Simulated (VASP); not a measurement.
Here is a VASP 6.6.1 calculation.

Contents of POSCAR:

```
FeIBr
1.0
    3.6479053595      0.0000000000      0.0000000000
   -1.8239526797      3.1591787119      0.0000000000
    0.0000000000      0.0000000000     30.5051164816
Fe Br I
1 1 1
Direct
    0.3333333333      0.6666666667      0.2906692211
    0.6666666667      0.3333333333      0.3486891758
    0.6666666667      0.3333333333      0.2457390266
```

INCAR.step1

```
PREC = Accurate ; ENCUT = 520
ISMEAR = -1 ; SIGMA = 0.02
LREAL = F ; LASPH = T
NELM = 100 ; LDIPOL = T
IDIPOL = 3 ; DIPOL = 0.5 0.5 0.295
NBANDS = 18 ; GGA = PE
ALGO = Normal ; EDIFF = 1E-4
LWAVE = T ; LCHARG = F
```

Contents of INCAR.step2:

```
PREC = Accurate ; ENCUT = 520
EDIFF = 1E-7 ; ISMEAR = -1
SIGMA = 0.02 ; LREAL = F
LASPH = T ; NELM = 100
ALGO = Normal ; ISIF = 2
LWAVE = F ; LCHARG = F
LDIPOL = T ; IDIPOL = 3
DIPOL = 0.5 0.5 0.295 ; METAGGA = R2SCAN
LMIXTAU = T ; NBANDS = 18
ISTART = 1
```

Contents of KPOINTS:

```
Automatic mesh
0
Gamma
  12 12 1
```

Potentials or basis: VASP PAW PBE potentials, release 64 (Fe, Br, I).

Command:

```console
$ cat potpaw_PBE.64/Fe/POTCAR potpaw_PBE.64/Br/POTCAR potpaw_PBE.64/I/POTCAR > POTCAR
$ cp INCAR.step1 INCAR
$ mpirun -np 1 vasp_std > vasp.out
$ cp INCAR.step2 INCAR
$ mpirun -np 1 vasp_std > vasp.out
```

**Question.** Predict the largest force.

**Answer.** 0.029 eV/Å.

**Question.** Predict the band gap on the k mesh.

**Answer.** 0.64 eV.

Forces on the atoms (eV/Å):
```
Fe   0.000  0.000 -0.023
Br   0.000  0.000 -0.007
I    0.000  0.000  0.029
```

Caveat: semilocal functionals underestimate gaps, and a narrow one can read as zero; the PAW data sets were made with another functional, which shifts forces and pressure a little; spin-orbit coupling is left out, which moves the levels of the heavy elements; the run has no spin polarisation. Spin polarisation is off, so any magnetic state and its effect on volume and gap are missing.

Run time: the r2SCAN single point behind this (3 atoms in its input) took 20 min of wall time on one MPI rank of AMD EPYC 7R13. The host was shared with other jobs, which can slow a run.
